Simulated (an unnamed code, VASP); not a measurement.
# Ti3Al in VASP and in the unnamed code

```
CELL_PARAMETERS angstrom
0.00000 3.15378 3.15378
3.15378 0.00000 3.15378
3.15378 3.15378 0.00000
ATOMIC_POSITIONS crystal
Ti 0.75000 0.75000 0.75000
Ti 0.25000 0.25000 0.25000
Ti 0.00000 0.00000 0.00000
Al 0.50000 0.50000 0.50000
```

Alike in both runs: functional LDA; k mesh 10 × 10 × 10; occupations fermi-dirac, width 0.15 eV; no spin polarisation.

The unnamed code relaxed the structure, and its values are those at the end. VASP's run is a single point on that final structure, the one shown.

|  | VASP | unnamed code |
| --- | --- | --- |
| version | VASP 6.6.1 | unnamed code |
| potentials or method | VASP PAW LDA potentials, release 64 (Ti_sv, Al), cutoff 520 eV | scalar-relativistic, plane waves, PAW |
| valence electrons in the cell | 39 | 39 |

|  | VASP | unnamed code | unnamed code less VASP |
| --- | --- | --- | --- |
| gap on the k mesh at the Fermi level (eV) | none | none | - |
| pressure (GPa) | 0.0 | 0.0 | -0.05 |

LDA's correlation is that of Perdew and Zunger in VASP and of Perdew and Wang (1992) in the unnamed code. A gap of «none» marks a metal or a gap that the smearing closes.

Run times:

- unnamed code: 3 s of wall time on 4 threads of an Intel Xeon 6975P-C (Granite Rapids), started by `dft run input.yaml --threads 4 --pin off --max-ram 10240MiB --backend cpu --events-out ev --progress --plain --runs-dir out`.

Each run was timed once on a host shared with other jobs, which can slow it. The unnamed code's time covers its whole relaxation, of 4 steps. The unnamed code was a development build.
